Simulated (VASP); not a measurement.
# BaS in VASP: a series of runs

The runs below take BaS through single point, with PBE, r2SCAN.

Program: VASP 6.6.1. These are calculated values, not measurements. Logs are shortened: lines on timing, memory, paths and dates and some standing lists are left out, and cuts for length are marked.

## Step 1: The cell of the first run

The typed cell holds 2 atoms: a = 4.517 Å, b = 4.517 Å, c = 4.517 Å, α = 60.00°, β = 60.00°, γ = 60.00°.

## Step 2: Single point, PBE

File INCAR:

```
SYSTEM = BaS
ALGO = Normal ; EDIFF = 1E-6
ENCUT = 500 ; GGA = PE
GGA_COMPAT = .FALSE. ; ISIF = 2
ISMEAR = -1 ; LASPH = .TRUE.
LCHARG = .TRUE. ; LELF = .TRUE.
LREAL = .FALSE. ; LVHAR = .TRUE.
LWAVE = .FALSE. ; NBANDS = 15
NELM = 120 ; PREC = Accurate
SIGMA = 0.05
```

File KPOINTS:

```
k-points
0
G
  4 4 4
  0 0 0
```

File POSCAR:

```
BaS
1.0
    0.0000000000      3.1937500000      3.1937500000
    3.1937500000      0.0000000000      3.1937500000
    3.1937500000      3.1937500000      0.0000000000
Ba S
1 1
Direct
   -0.0008700000      0.0093810000      0.0064900000
    0.5034260000      0.4980180000      0.4999670000
```

Potentials or basis: VASP PAW PBE potentials, release 64 (Ba_sv, S).

Run with:

```console
$ cat potpaw_PBE.64/Ba_sv/POTCAR potpaw_PBE.64/S/POTCAR > POTCAR
$ mpirun -np 1 vasp_std > vasp.out
```

OUTCAR:

```text
SYSTEM = BaS
   EDIFF = 1E-6
   ENCUT = 500
   GGA = PE
   ISIF = 2
   ISMEAR = -1
   LASPH = .TRUE.
   LREAL = .FALSE.
   NELM = 120
   PREC = Accurate

 ion  position               nearest neighbor table
   1  0.999  0.009  0.006-   2 3.14   2 3.17   2 3.19   2 3.20   2 3.22   2 3.25
   2  0.503  0.498  0.500-   1 3.14   1 3.17   1 3.19   1 3.20   1 3.22   1 3.25

  LATTYP: Found a face centered cubic cell.
 ALAT       =     6.3875000000

  Lattice vectors:

 A1 = (   0.0000000000,   3.1937500000,   3.1937500000)
 A2 = (   3.1937500000,   0.0000000000,   3.1937500000)
 A3 = (   3.1937500000,   3.1937500000,   0.0000000000)

Analysis of symmetry for initial positions (statically):
=====================================================================
 Subroutine PRICEL returns:
 Original cell was already a primitive cell.

 Routine SETGRP: Setting up the symmetry group for a
 face centered cubic supercell.

 Subroutine GETGRP returns: Found  1 space group operations
 (whereof  1 operations were pure point group operations)
 out of a pool of 48 trial point group operations.

The static configuration has the point symmetry C_1 .

Analysis of symmetry for dynamics (positions and initial velocities):
=====================================================================
 Subroutine PRICEL returns:
 Original cell was already a primitive cell.

 Routine SETGRP: Setting up the symmetry group for a
 face centered cubic supercell.

 Subroutine GETGRP returns: Found  1 space group operations
 (whereof  1 operations were pure point group operations)
 out of a pool of 48 trial point group operations.

The dynamic configuration has the point symmetry C_1 .

 Subroutine INISYM returns: Found  1 space group operations
 (whereof  1 operations are pure point group operations),
 and found     1 'primitive' translations

----------------------------------------------------------------------------------------

                                     Primitive cell

  volume of cell :      65.1527

  direct lattice vectors                    reciprocal lattice vectors
     0.000000000  3.193750000  3.193750000    -0.156555773  0.156555773  0.156555773
     3.193750000  0.000000000  3.193750000     0.156555773 -0.156555773  0.156555773
     3.193750000  3.193750000  0.000000000     0.156555773  0.156555773 -0.156555773

  length of vectors
[... 91 lines left out ...]
   TEBEG  =    0.0;   TEEND  =   0.0 temperature during run
   PSTRESS=    0.0 pullay stress
   NELECT =      16.0000    total number of electrons
   NUPDOWN=      -1.0000    fix difference up-down
   EMIN   =  10.00;   EMAX   =-10.00  energy-range for DOS
   EFERMI =   0.00;   METHOD = LEGACY
   ISMEAR =    -1;   SIGMA  =   0.05  broadening in eV -4-tet -1-fermi 0-gaus
   EFERMI_NEDOS =   21; number of points for ismear=-14 and -15
   IALGO  =     38    algorithm
   IMIX   =      4    mixing-type and parameters
     AMIX     =   0.40;   BMIX     =  1.00
     AMIX_MAG =   1.60;   BMIX_MAG =  1.00
  volume/ion in A,a.u.               =      32.58       219.84
  Fermi-wavevector in a.u.,A,eV,Ry     =   1.025189  1.937326 14.299891  1.051012
  Thomas-Fermi vector in A             =   2.159016
   LORBIT       =      0    0 simple, 1 ext, 2 COOP (PROOUT), +10 PAW based schemes
   GGA     = PE    functional components
   LHFCALC =     F    Hartree Fock is set to
   AEXX    =    0.0000 exact exchange contribution
   IVDW    =     0    specifies the selected vdW correction
   LEPSILON=     F    determine dielectric tensor
   LRPA    =     F    only Hartree local field effects (RPA)
 non-spin polarized calculation
  energy-cutoff  :      500.00
  volume of cell :       65.15
 maximum number of plane-waves:      1676
 NGX is ok and might be reduce to    36

 number of electron      16.0000000 magnetization

 Free energy of the ion-electron system (eV)
  ---------------------------------------------------
  ext. energy  EPLUGINS =         0.00000000
  ---------------------------------------------------
  free energy    TOTEN  =       -10.17564521 eV

  energy without entropy =      -10.17564521  energy(sigma->0) =      -10.17564521

 E-fermi :   2.5124     XC(G=0):  -8.6236

 val. band max:        1.4536383945   @ k =   0.0000   0.0000   0.0000
 cond. band min:       3.5650411052   @ k =   0.0000   0.5000   0.5000
 fundamental gap:      2.1114027107
 Fermi energy:         2.5124107078

 k-point     1 :       0.0000    0.0000    0.0000
  band No.  band energies     occupation
      1     -24.6213      2.00000
      2      -9.6834      2.00000
      3      -9.6769      2.00000
      4      -9.6766      2.00000
      5      -8.8948      2.00000
      6       1.4524      2.00000
      7       1.4526      2.00000
      8       1.4536      2.00000
      9       5.0545      0.00000
     10       5.3236      0.00000
     11       5.3315      0.00000
     12       5.3341      0.00000
     13       6.2515      0.00000
     14       6.2625      0.00000
[... 401 lines left out ...]
      2     -10.4987      2.00000
      3      -9.8915      2.00000
      4      -9.7942      2.00000
      5      -8.1387      2.00000
      6       0.2646      2.00000
      7       0.6969      2.00000
      8       0.8260      2.00000
      9       4.8904      0.00000
     10       7.4324      0.00000
     11       8.2159      0.00000
     12       8.3328      0.00000
     13       8.5584      0.00000
     14       9.9170      0.00000
     15      10.2212      0.00000

 [... further k-points ...]

------------------------ aborting loop because EDIFF is reached ----------------------------------------

  FORCE on cell =-STRESS in cart. coord.  units (eV):
  Direction    XX          YY          ZZ          XY          YZ          ZX
  --------------------------------------------------------------------------------------
  -------------------------------------------------------------------------------------
  Total        0.6499082      0.5886911      0.5974362     -0.0013967     -0.0005530     -0.0044722
  in kB       15.9819529     14.4765571     14.6916093     -0.0343465     -0.0136000     -0.1099756
  external PRESSURE =      15.0500398 kB  Pullay stress =       0.0000000 kB

 VOLUME and BASIS-vectors are now :
 -----------------------------------------------------------------------------
  energy-cutoff  :      500.00
  volume of cell :       65.15
      direct lattice vectors                 reciprocal lattice vectors
     0.000000000  3.193750000  3.193750000    -0.156555773  0.156555773  0.156555773
     3.193750000  0.000000000  3.193750000     0.156555773 -0.156555773  0.156555773
     3.193750000  3.193750000  0.000000000     0.156555773  0.156555773 -0.156555773

 POSITION                                       TOTAL-FORCE (eV/Angst)
 -----------------------------------------------------------------------------------
      0.05069      3.21170      3.22093        -0.116494     -0.014208     -0.045251
      3.18731      3.20459      3.19836         0.116494      0.014208      0.045251
 -----------------------------------------------------------------------------------
    total drift:                                0.000130     -0.000057      0.000035

  FREE ENERGIE OF THE ION-ELECTRON SYSTEM (eV)
  ---------------------------------------------------
  free  energy   TOTEN  =       -10.1756452071 eV

  energy  without entropy=      -10.1756452069  energy(sigma->0) =      -10.17564521
```

stdout:

```text
POSCAR found type information on POSCAR BaS
 POSCAR found :  2 types and       2 ions
 scaLAPACK will be used
 LDA part: xc-table for (Slater+PW92), standard interpolation
 POSCAR, INCAR and KPOINTS ok, starting setup
 FFT: planning ... GRIDC
 FFT: planning ... GRID_SOFT
 FFT: planning ... GRID
 WAVECAR not read
 entering main loop
```

It took 37 s on 1 thread of Intel Xeon Platinum 8488C (Sapphire Rapids), shared host; peak memory 0.21 GiB.

Results:

```yaml
Free_energy: -10.1756 eV
Pressure: 1.5 GPa
Largest_force: 0.126 eV/Å
Band_gap_on_the_k_mesh: 2.11 eV (least direct gap 2.24 eV)
```

Forces on the atoms (eV/Å):
```
Ba  -0.116 -0.014 -0.045
S    0.116  0.014  0.045
```

Stress tensor (GPa, compression positive):
```
 1.60  0.00 -0.01
 0.00  1.45  0.00
-0.01  0.00  1.47
```

Levels at points of the mesh, in eV from the valence-band top:
```
           k point  band 6  band 7  band 8  band 9  band 10  band 11
(0.00, 0.00, 0.00)    0.00    0.00    0.00    3.60     3.87     3.88
(0.50, 0.00, 0.00)   -1.93   -1.08   -1.08    5.54     5.68     6.30
(0.00, 0.50, 0.00)   -1.93   -1.08   -1.08    5.52     5.71     6.30
(0.00, 0.00, 0.50)   -1.93   -1.08   -1.08    5.53     5.69     6.30
(0.50, 0.50, 0.50)   -1.93   -1.08   -1.08    5.52     5.72     6.31
(0.50, 0.50, 0.00)   -0.52   -0.14   -0.13    2.12     5.94     6.02
(0.00, 0.50, 0.50)   -0.52   -0.13   -0.13    2.11     5.94     6.03
(0.50, 0.00, 0.50)   -0.52   -0.15   -0.13    2.13     5.94     6.02
```

Caveat: the k points lie up to 0.43 Å⁻¹ apart; spin-orbit coupling is left out, which moves the levels of the heavy elements.

## Step 3: Single point, r2SCAN

File POSCAR:

```
BaS
1.0
    0.0000000000      3.1937500000      3.1937500000
    3.1937500000      0.0000000000      3.1937500000
    3.1937500000      3.1937500000      0.0000000000
Ba S
1 1
Direct
    0.0000000000      0.0000000000      0.0000000000
    0.5000000000      0.5000000000      0.5000000000
```

File INCAR.step1:

```
  PREC = Accurate
  ENCUT = 550
  ISMEAR = -1
  SIGMA = 0.05
  LREAL = F
  LASPH = T
  NELM = 120
  NBANDS = 15
  GGA = PE
  ALGO = Normal
  EDIFF = 1E-5
  LWAVE = T
  LCHARG = F
  GGA_COMPAT = F
```

File INCAR.step2:

```
  PREC = Accurate
  ENCUT = 550
  EDIFF = 1E-6
  ISMEAR = -1
  SIGMA = 0.05
  LREAL = F
  LASPH = T
  NELM = 120
  ALGO = Normal
  ISIF = 2
  LWAVE = F
  LCHARG = F
  METAGGA = R2SCAN
  LMIXTAU = T
  NBANDS = 15
  ISTART = 1
  GGA_COMPAT = F
```

File KPOINTS:

```
Automatic mesh
0
Gamma
  7 7 7
```

Potentials or basis: VASP PAW PBE potentials, release 64 (Ba_sv, S).

Run with:

```console
$ cat potpaw_PBE.64/Ba_sv/POTCAR potpaw_PBE.64/S/POTCAR > POTCAR
$ cp INCAR.step1 INCAR
$ mpirun -np 1 vasp_std > vasp.out
$ cp INCAR.step2 INCAR
$ mpirun -np 1 vasp_std > vasp.out
```

OUTCAR:

```text
PREC = Accurate
   ENCUT = 550
   EDIFF = 1E-6
   ISMEAR = -1
   LREAL = F
   LASPH = T
   NELM = 120
   ISIF = 2
   METAGGA = R2SCAN
   ISTART = 1

 ion  position               nearest neighbor table
   1  0.000  0.000  0.000-   2 3.19   2 3.19   2 3.19   2 3.19   2 3.19   2 3.19
   2  0.500  0.500  0.500-   1 3.19   1 3.19   1 3.19   1 3.19   1 3.19   1 3.19

  LATTYP: Found a face centered cubic cell.
 ALAT       =     6.3875000000

  Lattice vectors:

 A1 = (   0.0000000000,   3.1937500000,   3.1937500000)
 A2 = (   3.1937500000,   0.0000000000,   3.1937500000)
 A3 = (   3.1937500000,   3.1937500000,   0.0000000000)

Analysis of symmetry for initial positions (statically):
=====================================================================
 Subroutine PRICEL returns:
 Original cell was already a primitive cell.

 Routine SETGRP: Setting up the symmetry group for a
 face centered cubic supercell.

 Subroutine GETGRP returns: Found 48 space group operations
 (whereof 48 operations were pure point group operations)
 out of a pool of 48 trial point group operations.

The static configuration has the point symmetry O_h .

Analysis of symmetry for dynamics (positions and initial velocities):
=====================================================================
 Subroutine PRICEL returns:
 Original cell was already a primitive cell.

 Routine SETGRP: Setting up the symmetry group for a
 face centered cubic supercell.

 Subroutine GETGRP returns: Found 48 space group operations
 (whereof 48 operations were pure point group operations)
 out of a pool of 48 trial point group operations.

The dynamic configuration has the point symmetry O_h .

 Subroutine INISYM returns: Found 48 space group operations
 (whereof 48 operations are pure point group operations),
 and found     1 'primitive' translations

----------------------------------------------------------------------------------------

                                     Primitive cell

  volume of cell :      65.1527

  direct lattice vectors                    reciprocal lattice vectors
     0.000000000  3.193750000  3.193750000    -0.156555773  0.156555773  0.156555773
[... 112 lines left out ...]
 non-spin polarized calculation
  energy-cutoff  :      550.00
  volume of cell :       65.15
 maximum number of plane-waves:      1922
   NGX = 17   NGY = 17   NGZ = 17

 number of electron      16.0000001 magnetization

 Free energy of the ion-electron system (eV)
  ---------------------------------------------------
  ext. energy  EPLUGINS =         0.00000000
  ---------------------------------------------------
  free energy    TOTEN  =       -39.19845812 eV

  energy without entropy =      -39.19845812  energy(sigma->0) =      -39.19845812

 E-fermi :   2.3382     XC(G=0):  -9.0798

 val. band max:        1.2196190673   @ k =   0.0000   0.0000   0.0000
 cond. band min:       3.7446547265   @ k =   0.4286   0.4286   0.0000
 fundamental gap:      2.5250356591
 Fermi energy:         2.3381623199

 k-point     1 :       0.0000    0.0000    0.0000
  band No.  band energies     occupation
      1     -25.5919      2.00000
      2     -10.2252      2.00000
      3     -10.2252      2.00000
      4     -10.2252      2.00000
      5      -9.5781      2.00000
      6       1.2196      2.00000
      7       1.2196      2.00000
      8       1.2196      2.00000
      9       5.4416      0.00000
     10       5.5266      0.00000
     11       5.5266      0.00000
     12       5.5266      0.00000
     13       6.5643      0.00000
     14       6.5643      0.00000
[... 329 lines left out ...]
      2     -10.9239      2.00000
      3     -10.5888      2.00000
      4     -10.4429      2.00000
      5      -8.8433      2.00000
      6       0.0884      2.00000
      7       0.6382      2.00000
      8       0.7064      2.00000
      9       5.5638      0.00000
     10       6.5122      0.00000
     11       8.2800      0.00000
     12       8.9894      0.00000
     13       8.9964      0.00000
     14      11.1790      0.00000
     15      12.0334      0.00000

------------------------ aborting loop because EDIFF is reached ----------------------------------------

  FORCE on cell =-STRESS in cart. coord.  units (eV):
  Direction    XX          YY          ZZ          XY          YZ          ZX
  --------------------------------------------------------------------------------------
  -------------------------------------------------------------------------------------
  Total        0.5748215      0.5748215      0.5748215      0.0000000      0.0000000     -0.0000000
  in kB       14.1354891     14.1354891     14.1354891      0.0000000      0.0000000     -0.0000000
  external PRESSURE =      14.1354891 kB  Pullay stress =       0.0000000 kB

 VOLUME and BASIS-vectors are now :
 -----------------------------------------------------------------------------
  energy-cutoff  :      550.00
  volume of cell :       65.15
      direct lattice vectors                 reciprocal lattice vectors
     0.000000000  3.193750000  3.193750000    -0.156555773  0.156555773  0.156555773
     3.193750000  0.000000000  3.193750000     0.156555773 -0.156555773  0.156555773
     3.193750000  3.193750000  0.000000000     0.156555773  0.156555773 -0.156555773

 POSITION                                       TOTAL-FORCE (eV/Angst)
 -----------------------------------------------------------------------------------
      0.00000      0.00000      0.00000         0.000000     -0.000000     -0.000000
      3.19375      3.19375      3.19375        -0.000000      0.000000      0.000000
 -----------------------------------------------------------------------------------
    total drift:                                0.000000      0.000000      0.000000

  FREE ENERGIE OF THE ION-ELECTRON SYSTEM (eV)
  ---------------------------------------------------
  free  energy   TOTEN  =       -39.1984581183 eV

  energy  without entropy=      -39.1984581183  energy(sigma->0) =      -39.19845812
```

OSZICAR.step1:

```text
N       E                     dE             d eps       ncg     rms          rms(c)
DAV:   1     0.832275804481E+02    0.83228E+02   -0.70868E+03   600   0.972E+02
DAV:   2    -0.576534459221E+01   -0.88993E+02   -0.80862E+02   805   0.170E+02
DAV:   3    -0.105589092954E+02   -0.47936E+01   -0.47535E+01   827   0.412E+01
DAV:   4    -0.106637613346E+02   -0.10485E+00   -0.10481E+00   776   0.592E+00
DAV:   5    -0.106659365490E+02   -0.21752E-02   -0.21752E-02   812   0.745E-01    0.481E+00
DAV:   6    -0.101674199318E+02    0.49852E+00   -0.68127E-01   691   0.496E+00    0.330E+00
DAV:   7    -0.101696531716E+02   -0.22332E-02   -0.18759E-01   748   0.243E+00    0.212E+00
DAV:   8    -0.101835129035E+02   -0.13860E-01   -0.24714E-02   656   0.115E+00    0.201E-01
DAV:   9    -0.101839826946E+02   -0.46979E-03   -0.32529E-03   782   0.420E-01    0.149E-01
DAV:  10    -0.101848352638E+02   -0.85257E-03   -0.98771E-04   628   0.216E-01    0.391E-02
DAV:  11    -0.101849237026E+02   -0.88439E-04   -0.11786E-04   719   0.669E-02    0.125E-02
DAV:  12    -0.101849265399E+02   -0.28373E-05   -0.58739E-06   567   0.166E-02
   1 F= -.10184927E+02 E0= -.10184927E+02  d E =-.473045E-10
```

It took 45 s on 1 thread of Intel Xeon Platinum 8488C (Sapphire Rapids), shared host; peak memory 0.22 GiB.

Results:

```yaml
Free_energy: -39.1985 eV
Pressure: 1.4 GPa
Band_gap_on_the_k_mesh: 2.53 eV (least direct gap 2.67 eV)
```

Caveat: the PAW data sets were made with another functional, which shifts forces and pressure a little; spin-orbit coupling is left out, which moves the levels of the heavy elements; an odd mesh through Γ misses points on the zone boundary, where band edges can lie.
